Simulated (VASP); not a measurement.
A run of VASP 6.6.1:

Contents of INCAR:

```
SYSTEM = Ni
PREC = Accurate
ENCUT = 520
EDIFF = 1E-7
ISMEAR = 0
SIGMA = 0.05
LREAL = .False.
LASPH = .True.
NELM = 150
ALGO = Normal
ISIF = 2
LWAVE = .False.
LCHARG = .False.
ISPIN = 2
MAGMOM = 0.7
LORBIT = 11
LMAXMIX = 4
NBANDS = 15
```

The input KPOINTS:

```
Automatic mesh
0
Gamma
  16 16 16
  0 0 0
```

Contents of POSCAR:

```
Ni
1.0
    0.0000000000      1.7111758009      1.7111758009
    1.7111758009      0.0000000000      1.7111758009
    1.7111758009      1.7111758009      0.0000000000
Ni
1
Direct
    0.0000000000      0.0000000000      0.0000000000
```

Potentials or basis: VASP PAW LDA potentials, release 64 (Ni).

Command:

```sh
$ cat potpaw_LDA.64/Ni/POTCAR > POTCAR
$ mpirun -np 1 vasp_std > vasp.out
```

Hardware: 1 thread of Intel(R) Xeon(R) Platinum 8259CL CPU @ 2.50GHz (Skylake/Cascade Lake) (shared host).

How long does it take, and how much memory?

It took 34 s on 1 thread of Intel(R) Xeon(R) Platinum 8259CL CPU @ 2.50GHz (Skylake/Cascade Lake), on a shared host, peak memory 0.14 GiB. Counts: scf iterations 13, k points 145.
